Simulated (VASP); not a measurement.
Input of a VASP 6.6.1 run:

INCAR

```
PREC = Accurate
ENCUT = 600
EDIFF = 1E-6
ISMEAR = -5
SIGMA = 0.1
LREAL = F
LASPH = T
NELM = 120
ALGO = Normal
ISIF = 2
LWAVE = F
LCHARG = T
GGA = PE
LELF = T
LVHAR = T
NBANDS = 8
GGA_COMPAT = F
```

The input KPOINTS:

```
regular mesh
0
Gamma
  16 16 16
```

File POSCAR:

```
C
1.0
   -1.1840705551      1.1840705551      1.1840705551
    1.1840705551     -1.1840705551      1.1840705551
    1.1840705551      1.1840705551     -1.1840705551
C
1
Direct
    0.0000000000      0.0000000000      0.0000000000
```

Potentials or basis: VASP PAW PBE potentials, release 64 (C).

Launch:

```console
$ cat potpaw_PBE.64/C/POTCAR > POTCAR
$ mpirun -np 1 vasp_std > vasp.out
```

(1) Predict the pressure.

(2) Predict the band gap on the k mesh.

Results:

(1) 2.0 GPa.

(2) zero (band 2 reaches 17.71 eV, above the bottom of band 3 at 3.67 eV).

Caveat: tetrahedron occupations give inexact forces and stress in metals.

Cost: the PBE single point behind this took 6.8 s (wall time) on one MPI rank of AMD EPYC 7R43 (Zen 3). The host was shared with other jobs.
